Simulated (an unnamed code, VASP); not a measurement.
## Two plane-wave programs on YbSe2

INCAR

```
SYSTEM = YbSe2
PREC = Accurate
ENCUT = 520
EDIFF = 1E-7
ISMEAR = 0
SIGMA = 0.05
LREAL = .FALSE.
LASPH = .TRUE.
NELM = 150
ALGO = Normal
ISIF = 2
LWAVE = .FALSE.
LCHARG = .FALSE.
ISPIN = 2
MAGMOM = 1 0 0
LORBIT = 11
LMAXMIX = 6
GGA = RE
NBANDS = 29
```

The input KPOINTS:

```
regular mesh
0
G
  10 10 10
  0 0 0
```

File POSCAR:

```
YbSe2
1.0
    0.0000000000      3.4085997213      3.4085997213
    3.4085997213      0.0000000000      3.4085997213
    3.4085997213      3.4085997213      0.0000000000
Yb Se
1 2
Direct
    0.0000000000      0.0000000000      0.0000000000
    0.2500000000      0.2500000000      0.2500000000
    0.7500000000      0.7500000000      0.7500000000
```

Input for the unnamed code:

```yaml
crystal:
  lattice:
    - [0.0, 3.4085997213, 3.4085997213]
    - [3.4085997213, 0.0, 3.4085997213]
    - [3.4085997213, 3.4085997213, 0.0]
  atoms:
    - { symbol: Yb, position: [0.0, 0.0, 0.0], spin: 1.0 }
    - { symbol: Se, position: [0.25, 0.25, 0.25] }
    - { symbol: Se, position: [0.75, 0.75, 0.75] }
basis:
  ecutwfc: "500 eV"
  ecutrho_ratio: 4
kpoints:
  mp_grid: { grid: [10, 10, 10] }
hamiltonian:
  xc: revpbe
scf:
  occupations: { method: gaussian, width: 0.05 }
output:
  forces: true
  stress: true
  write_density: true
  write_potential: true
  elf: true
  volumetric_format: npy
magnetization:
  spin_polarized: true
```

Alike in both runs: task single point; functional revPBE; k mesh 10 × 10 × 10; occupations gaussian, width 0.05 eV; collinear spin.

```csv
,VASP,unnamed code
version,VASP 6.6.1,unnamed code
potentials or method,"VASP PAW PBE potentials, release 64 (Yb, Se)","scalar-relativistic, plane waves, PAW"
plane-wave cutoff (eV),520,500
valence electrons in the cell,36,56
```

```tsv
	VASP	unnamed code	unnamed code less VASP
gap on the k mesh at the Fermi level (eV)	none	none	-
pressure (GPa)	1.6	1.5	-0.04
net moment per atom (μB)	0.00	0.00	-0.002
```

VASP's potentials were made for PBE, not for revPBE. A gap of «none» marks a metal or a gap that the smearing closes. VASP's potentials hold 36 valence electrons a cell and the unnamed code's 56, so a difference there can come from the potentials and not from the codes. The unnamed code's warnings: given moment on shells, seeded moment not kept.

Neither program's run includes spin-orbit coupling.

How long it took:

- unnamed code: 24 s of wall time on 2 threads of an Arm Neoverse V1, started by `dft run input.yaml --threads 2 --pin off --max-ram 2662MiB --backend cpu --events-out ev --progress --plain --runs-dir out`.

Each run was timed once on a host shared with other jobs, which can slow it. A run may also have computed things that aren't shown. The unnamed code was a development build. These times show the scale of the cost.
